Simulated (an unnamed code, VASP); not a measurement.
**C in VASP and in the unnamed code**

```xyz
8
Lattice="2.4562 0.0000 0.0000 0.0000 4.2529 0.0000 0.0000 0.0000 6.9732" Properties=species:S:1:pos:R:3 pbc="T T T"
C     1.2281    1.7719    5.2307
C     1.2281    3.8984    1.7425
C     1.2281    2.4810    1.7425
C     1.2281    0.3545    5.2307
C     0.0000    3.8984    5.2307
C     0.0000    1.7719    1.7425
C     0.0000    0.3545    1.7425
C     0.0000    2.4810    5.2307
```

Change from the starting cell: strain along c alone, the other axes held, atoms relaxed: -2.0 %.

Alike in both runs: functional r2SCAN; k mesh 14 × 8 × 6; occupations gaussian, width 0.1 eV; no spin polarisation.

The unnamed code relaxed the structure, and its values are those at the end. VASP's run is a single point on that final structure, the one shown.

|  | VASP | unnamed code |
| --- | --- | --- |
| version | VASP 6.6.1 | unnamed code |
| potentials or method | VASP PAW PBE potentials, release 64 (C) | scalar-relativistic, plane waves, PAW |
| plane-wave cutoff (eV) | 520 | 500 |
| valence electrons in the cell | 32 | 32 |

|  | VASP | unnamed code | unnamed code less VASP |
| --- | --- | --- | --- |
| gap on the k mesh at the Fermi level (eV) | none | none | - |
| pressure (GPa) | 0.8 | 0.1 | -0.65 |

VASP's potentials were made for PBE, not for r2SCAN. A gap of «none» marks a metal or a gap that the smearing closes. The unnamed code's warnings: stress scf threshold loose.

Cost of the runs:

|  | VASP | unnamed code |
| --- | --- | --- |
| wall time | not given | 54 s |
| run on | 1 core | 1 thread |
| processor | Intel Xeon 6975P-C (Granite Rapids) | AMD EPYC 7R43 (Zen 3) |
| launch command | `mpirun -np 1 vasp_std > vasp.out` | `dft run input.yaml --threads 1 --pin off --max-ram 2560MiB --backend cpu --events-out ev --progress --plain --runs-dir out` |

Each run was timed once on a shared host, so it is rough. The unnamed code's time covers its whole relaxation, of 2 steps. The unnamed code was a development build. These times show the scale of the cost.
